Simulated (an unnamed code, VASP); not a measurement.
## One calculation of MnSe, two programs

Contents of INCAR:

```
SYSTEM = MnSe
  PREC = Accurate
  ENCUT = 520
  EDIFF = 1E-6
  ISMEAR = 0
  SIGMA = 0.2
  LREAL = .FALSE.
  LASPH = .TRUE.
  NELM = 150
  ALGO = Normal
  ISIF = 2
  LWAVE = .FALSE.
  LCHARG = .FALSE.
  ISPIN = 2
  MAGMOM = 3.93 0
  LORBIT = 11
  LMAXMIX = 4
  GGA = CA
  NBANDS = 20
```

The input KPOINTS:

```
Automatic mesh
0
G
  14 14 14
  0 0 0
```

The input POSCAR:

```
MnSe
1.0
    0.0000000000      2.5709530231      2.5709530231
    2.5709530231      0.0000000000      2.5709530231
    2.5709530231      2.5709530231      0.0000000000
Mn Se
1 1
Direct
    0.0000000000      0.0000000000      0.0000000000
    0.5000000000      0.5000000000      0.5000000000
```

Input for the unnamed code:

```yaml
crystal:
  lattice:
    - [0.0, 2.5709530231, 2.5709530231]
    - [2.5709530231, 0.0, 2.5709530231]
    - [2.5709530231, 2.5709530231, 0.0]
  atoms:
    - { symbol: Mn, position: [0.0, 0.0, 0.0], spin: 3.93 }
    - { symbol: Se, position: [0.5, 0.5, 0.5] }
basis:
  ecutwfc: 420
kpoints:
  mp_grid: { grid: [14, 14, 14] }
hamiltonian:
  xc: lda
scf:
  occupations: { method: gaussian, width: 0.2 }
output:
  forces: true
  stress: true
  eigenvalues: true
  populations: true
magnetization:
  spin_polarized: true
```

Alike in both runs: task single point; functional LDA; k mesh 14 × 14 × 14; occupations gaussian, width 0.2 eV; collinear spin.

|  | VASP | unnamed code |
| --- | --- | --- |
| version | VASP 6.6.1 | unnamed code |
| potentials or method | VASP PAW LDA potentials, release 64 (Mn_pv, Se) | scalar-relativistic, plane waves, PAW |
| plane-wave cutoff (eV) | 520 | 420 |
| valence electrons in the cell | 19 | 31 |

```tsv
	VASP	unnamed code	unnamed code less VASP
gap on the k mesh at the Fermi level (eV)	none	none	-
pressure (GPa)	-2.1	-1.3	+0.76
net moment per atom (μB)	1.96	2.01	+0.046
size of the moment on the site where the two differ most (μB)	3.62	3.64	+0.022
```

LDA's correlation is that of Perdew and Zunger in VASP and of Perdew and Wang (1992) in the unnamed code. Site moments also hang on the region over which each program counts them. A gap of «none» marks a metal or a gap that the smearing closes. VASP's potentials hold 19 valence electrons a cell and the unnamed code's 31, so a difference there can come from the potentials and not from the codes.

Time and hardware:

- unnamed code: 9.4 s of wall time on 1 thread of an Arm Neoverse V2, started by `dft run input.yaml --threads 1 --pin off --max-ram 3072MiB --backend cpu --events-out ev --progress --plain --runs-dir out`.

Each time is that of a single run on a host shared with other jobs, which can slow it. A time includes anything else that the run computed. The unnamed code was a development build. These times show the scale of the cost.
